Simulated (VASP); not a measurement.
# Ti3B4 (P6/mmm) in VASP: relaxation of cell and atoms with PBE

Aim: the relaxation of cell and atoms of Ti3B4 with PBE.

Everything below comes from runs of VASP 6.6.1. Logs are shortened: lines on timing, memory, paths and dates and some standing lists are left out, and cuts for length are marked.

## 1. The cell of the first run

Symmetry: P6/mmm, No. 191, hexagonal system. Conventional cell: a = 4.762 Å, b = 4.762 Å, c = 4.444 Å, α = 90.00°, β = 90.00°, γ = 120.00°. Within 2.9 Å of Ti (site symmetry mmm) lie 2 B at 2.22 Å and 4 Ti at 2.38 Å. Within 2.9 Å of B (site symmetry mmm) lie 2 Ti at 2.22 Å and 6 B at 2.38 Å. B (site symmetry 6/mmm) has 6 B at 2.38 Å within 3.1 Å.

The cell was generated, and may not be a known phase.

## 2. Relaxation of cell and atoms, PBE

File INCAR:

```
PREC = Accurate
ENCUT = 500
EDIFF = 1E-7
ISMEAR = 0
SIGMA = 0.1
LREAL = F
LASPH = T
NELM = 120
ALGO = Normal
ISIF = 3
LWAVE = F
LCHARG = F
GGA = PE
IBRION = 2
NSW = 100
EDIFFG = -0.01
GGA_COMPAT = F
NELMIN = 4
```

File KPOINTS:

```
regular mesh
0
Gamma
  12 12 8
```

File POSCAR:

```
Ti3B4
1.0
    4.7621494150      0.0000000000      0.0000000000
   -2.3810747075      4.1241423700      0.0000000000
    0.0000000000      0.0000000000      4.4440704753
Ti B
3 4
Direct
    0.5000000000      0.0000000000      0.5000000000
    0.0000000000      0.5000000000      0.5000000000
    0.5000000000      0.5000000000      0.5000000000
    0.5000000000      0.0000000000      0.0000000000
    0.0000000000      0.5000000000      0.0000000000
    0.5000000000      0.5000000000      0.0000000000
    0.0000000000      0.0000000000      0.0000000000
```

Potentials or basis: VASP PAW PBE potentials, release 64 (Ti_sv, B).

Command:

```bash
$ cat potpaw_PBE.64/Ti_sv/POTCAR potpaw_PBE.64/B/POTCAR > POTCAR
$ mpirun -np 1 vasp_std > vasp.out
```

OUTCAR:

```text
PREC = Accurate
   ENCUT = 500
   EDIFF = 1E-7
   ISMEAR = 0
   LREAL = F
   LASPH = T
   NELM = 120
   ISIF = 3
   GGA = PE
   IBRION = 2
   NSW = 100
   EDIFFG = -0.01
   NELMIN = 4

 ion  position               nearest neighbor table
   1  0.500  0.000  0.500-   4 2.22   4 2.22   2 2.38   3 2.38   3 2.38   2 2.38
   2  0.000  0.500  0.500-   5 2.22   5 2.22   1 2.38   1 2.38   3 2.38   3 2.38
   3  0.500  0.500  0.500-   6 2.22   6 2.22   1 2.38   1 2.38   2 2.38   2 2.38
   4  0.500  0.000  0.000-   1 2.22   1 2.22
   5  0.000  0.500  0.000-   2 2.22   2 2.22
   6  0.500  0.500  0.000-   3 2.22   3 2.22
   7  0.000  0.000  0.000-

  LATTYP: Found a hexagonal cell.
 ALAT       =     4.7621494150
 C/A-ratio  =     0.9332068543

  Lattice vectors:

 A1 = (   4.7621494150,   0.0000000000,   0.0000000000)
 A2 = (  -2.3810747075,   4.1241423700,   0.0000000000)
 A3 = (   0.0000000000,   0.0000000000,   4.4440704753)

Analysis of symmetry for initial positions (statically):
=====================================================================
 Subroutine PRICEL returns:
 Original cell was already a primitive cell.

 Routine SETGRP: Setting up the symmetry group for a
 hexagonal supercell.

 Subroutine GETGRP returns: Found 24 space group operations
 (whereof 24 operations were pure point group operations)
 out of a pool of 24 trial point group operations.

The static configuration has the point symmetry D_6h.

Analysis of symmetry for dynamics (positions and initial velocities):
=====================================================================
 Subroutine PRICEL returns:
 Original cell was already a primitive cell.

 Routine SETGRP: Setting up the symmetry group for a
 hexagonal supercell.

 Subroutine GETGRP returns: Found 24 space group operations
 (whereof 24 operations were pure point group operations)
 out of a pool of 24 trial point group operations.

The dynamic configuration has the point symmetry D_6h.

 Subroutine INISYM returns: Found 24 space group operations
 (whereof 24 operations are pure point group operations),
 and found     1 'primitive' translations

----------------------------------------------------------------------------------------

                                     Primitive cell

  volume of cell :      87.2806

  direct lattice vectors                    reciprocal lattice vectors
     4.762149415  0.000000000  0.000000000     0.209989211  0.121237328  0.000000000
    -2.381074707  4.124142370  0.000000000     0.000000000  0.242474655  0.000000000
     0.000000000  0.000000000  4.444070475     0.000000000  0.000000000  0.225018934

  length of vectors
     4.762149415  4.762149415  4.444070475     0.242474655  0.242474655  0.225018934

  position of ions in fractional coordinates (direct lattice)
     0.500000000  0.000000000  0.500000000
     0.000000000  0.500000000  0.500000000
     0.500000000  0.500000000  0.500000000
     0.500000000  0.000000000  0.000000000
     0.000000000  0.500000000  0.000000000
     0.500000000  0.500000000  0.000000000
     0.000000000  0.000000000  0.000000000

  ion indices of the primitive-cell ions
   primitive index   ion index
                 1           1
                 2           2
                 3           3
                 4           4
                 5           5
                 6           6
                 7           7

----------------------------------------------------------------------------------------

 KPOINTS: regular mesh

Automatic generation of k-mesh.
 Grid dimensions read from file:
 generate k-points for:   12   12    8

 Generating k-lattice:

  Cartesian coordinates                     Fractional coordinates (reciprocal lattice)
     0.017499101  0.010103111  0.000000000     0.083333333  0.000000000  0.000000000
     0.000000000  0.020206221  0.000000000     0.000000000  0.083333333  0.000000000
     0.000000000  0.000000000  0.028127367     0.000000000  0.000000000  0.125000000

  Length of vectors
     0.020206221  0.020206221  0.028127367

  Shift w.r.t. Gamma in fractional coordinates (k-lattice)
     0.000000000  0.000000000  0.000000000

 Subroutine IBZKPT returns following result:
 ===========================================

 Found     95 irreducible k-points:

 Following reciprocal coordinates:
            Coordinates               Weight
  0.000000  0.000000  0.000000      1.000000
  0.083333  0.000000  0.000000      6.000000
  0.166667  0.000000  0.000000      6.000000
  0.250000  0.000000  0.000000      6.000000
  0.333333 -0.000000  0.000000      6.000000
  0.416667  0.000000  0.000000      6.000000
[... 16 lines left out ...]
  0.250000  0.000000  0.125000     12.000000
  0.333333 -0.000000  0.125000     12.000000
 [... further k-points ...]
   k-points           NKPTS =     95   k-points in BZ     NKDIM =     95   number of bands    NBANDS=     28
   number of dos      NEDOS =    301   number of ions     NIONS =      7
   total plane-waves  NPLWV =  41472
   dimension x,y,z NGX =    36 NGY =   36 NGZ =   32
   dimension x,y,z NGXF=    72 NGYF=   72 NGZF=   64
   ions per type =               3   4
   NGX,Y,Z   is equivalent  to a cutoff of  12.57, 12.57, 11.97 a.u.
   NGXF,Y,Z  is equivalent  to a cutoff of  25.14, 25.14, 23.94 a.u.
 SYSTEM =  unknown system
   PREC   = accura    normal or accurate (medium, high low for compatibility)
   ISTART =      0    job   : 0-new  1-cont  2-samecut
   ICHARG =      2    charge: 1-file 2-atom 10-const
   ISPIN  =      1    spin polarized calculation?
   LNONCOLLINEAR =      F non collinear calculations
   LSORBIT =      F    spin-orbit coupling
   LASPH  =      T    aspherical Exc in radial PAW
   ENCUT  =  500.0 eV  36.75 Ry    6.06 a.u.   8.68  8.68  8.10*2*pi/ulx,y,z
   NELM   =    120;   NELMIN=  4; NELMDL= -5     # of ELM steps
   EDIFF  = 0.1E-06   stopping-criterion for ELM
   LREAL  =      F    real-space projection
   EDIFFG = -.1E-01   stopping-criterion for IOM
   NSW    =    100    number of steps for IOM
   IBRION =      2    ionic relax: 0-MD 1-quasi-New 2-CG
   NFREE  =      1    steps in history (QN), initial steepest desc. (CG)
   ISIF   =      3    stress and relaxation
   ISYM   =      2    0-nonsym 1-usesym 2-fastsym
   POTIM  = 0.5000    time-step for ionic-motion
   TEBEG  =    0.0;   TEEND  =   0.0 temperature during run
   PSTRESS=    0.0 pullay stress
   NELECT =      48.0000    total number of electrons
   NUPDOWN=      -1.0000    fix difference up-down
   EMIN   =  10.00;   EMAX   =-10.00  energy-range for DOS
   EFERMI =   0.00;   METHOD = LEGACY
   ISMEAR =     0;   SIGMA  =   0.10  broadening in eV -4-tet -1-fermi 0-gaus
   EFERMI_NEDOS =   21; number of points for ismear=-14 and -15
   IALGO  =     38    algorithm
   IMIX   =      4    mixing-type and parameters
     AMIX     =   0.40;   BMIX     =  1.00
     AMIX_MAG =   1.60;   BMIX_MAG =  1.00
  volume/ion in A,a.u.               =      12.47        84.14
  Fermi-wavevector in a.u.,A,eV,Ry     =   1.341269  2.534632 24.476933  1.799004
  Thomas-Fermi vector in A             =   2.469516
   LORBIT       =      0    0 simple, 1 ext, 2 COOP (PROOUT), +10 PAW based schemes
   GGA     = PE    functional components
   LHFCALC =     F    Hartree Fock is set to
   AEXX    =    0.0000 exact exchange contribution
   IVDW    =     0    specifies the selected vdW correction
   LEPSILON=     F    determine dielectric tensor
   LRPA    =     F    only Hartree local field effects (RPA)
 conjugate gradient relaxation of ions
 non-spin polarized calculation
 Gauss-broadening in eV      SIGMA  =   0.10
  energy-cutoff  :      500.00
  volume of cell :       87.28
 maximum number of plane-waves:      2244
 NGX is ok and might be reduce to    36
   NGX = 17   NGY = 17   NGZ = 17

--------------------------------------- Ionic step        1  -------------------------------------------

 number of electron      48.0000009 magnetization

 Free energy of the ion-electron system (eV)
  ---------------------------------------------------
  ext. energy  EPLUGINS =         0.00000000
  ---------------------------------------------------
  free energy    TOTEN  =       -38.93746410 eV

  energy without entropy =      -38.91278097  energy(sigma->0) =      -38.92512253

------------------------ aborting loop because EDIFF is reached ----------------------------------------

  FORCE on cell =-STRESS in cart. coord.  units (eV):
  Direction    XX          YY          ZZ          XY          YZ          ZX
  --------------------------------------------------------------------------------------
  -------------------------------------------------------------------------------------
  Total       -0.1784087     -0.1784087     -0.4701768      0.0000000      0.0000000     -0.0000000
  in kB       -3.2749829     -3.2749829     -8.6308613      0.0000000      0.0000000     -0.0000000
  external PRESSURE =      -5.0602757 kB  Pullay stress =       0.0000000 kB
[... 108 lines left out ...]
  energy  without entropy=      -38.9135189408  energy(sigma->0) =      -38.92584814

--------------------------------------- Ionic step        4  -------------------------------------------

 number of electron      48.0000012 magnetization

 Free energy of the ion-electron system (eV)
  ---------------------------------------------------
  ext. energy  EPLUGINS =         0.00000000
  ---------------------------------------------------
  free energy    TOTEN  =       -38.93822992 eV

  energy without entropy =      -38.91362377  energy(sigma->0) =      -38.92592685

 E-fermi :   7.0637     XC(G=0): -11.3022

 val. band max:        7.0606341011   @ k =   0.2500   0.0833   0.2500
 cond. band min:       7.0643025079   @ k =   0.0000   0.0000   0.1250
 fundamental gap:      0.0036684067
 Fermi energy:         7.0637295335

 k-point     1 :       0.0000    0.0000    0.0000
  band No.  band energies     occupation
      1     -49.3930      2.00000
      2     -48.8650      2.00000
      3     -48.8650      2.00000
      4     -26.9235      2.00000
      5     -26.0605      2.00000
      6     -26.0605      2.00000
[... 733 lines left out ...]
     27       8.1977      0.00000
     28       8.6366      0.00000

 [... further k-points ...]
[... 5 lines left out ...]
  --------------------------------------------------------------------------------------
  -------------------------------------------------------------------------------------
  Total       -0.0175041     -0.0175041      0.0111732      0.0000000     -0.0000000      0.0000000
  in kB       -0.3229226     -0.3229226      0.2061281      0.0000000     -0.0000000      0.0000000
  external PRESSURE =      -0.1465723 kB  Pullay stress =       0.0000000 kB
[... 22 lines left out ...]
  FREE ENERGIE OF THE ION-ELECTRON SYSTEM (eV)
  ---------------------------------------------------
  free  energy   TOTEN  =       -38.9382299234 eV

  energy  without entropy=      -38.9136237699  energy(sigma->0) =      -38.92592685

 reached required accuracy - stopping structural energy minimisation
```

Run time: 14 min. Hardware: 1 thread of Oxide Virtual Turin-like, shared host; peak memory 0.29 GiB.

What came out:

```
Free energy                           : -38.9382 eV
Relaxed volume                        : 12.41 Å³/atom
Relaxed cell                          : a = 4.755 Å, b = 4.755 Å, c = 4.435 Å, α = 90.00°, β = 90.00°, γ = 120.00°
Space group after relaxing (to 0.1 Å) : P6/mmm (No. 191)
Energy gained by relaxing             : 0.1 meV/atom
Ionic steps                           : 4
Pressure after relaxing               : 0.0 GPa
Band gap on the k mesh                : zero (bands 24 and 25 overlap by 1.58 eV)
```

The path:
```csv
step,energy change (eV),largest force (eV/Å),pressure (GPa),volume (Å³)
1,0.0000,0.0000,-0.51,87.28
2,-0.0006,0.0000,0.12,86.78
3,-0.0007,0.0000,-0.06,86.92
4,-0.0008,0.0000,-0.01,86.85
```

Final structure:
```
Ti B
1.0
     4.75536    0.00000    0.00000
    -2.37768    4.11827    0.00000
     0.00000    0.00000    4.43460
Ti B
3 4
Direct
  0.50000 0.00000 0.50000
  0.00000 0.50000 0.50000
  0.50000 0.50000 0.50000
  0.50000 0.00000 0.00000
  0.00000 0.50000 0.00000
  0.50000 0.50000 0.00000
  0.00000 0.00000 0.00000
```
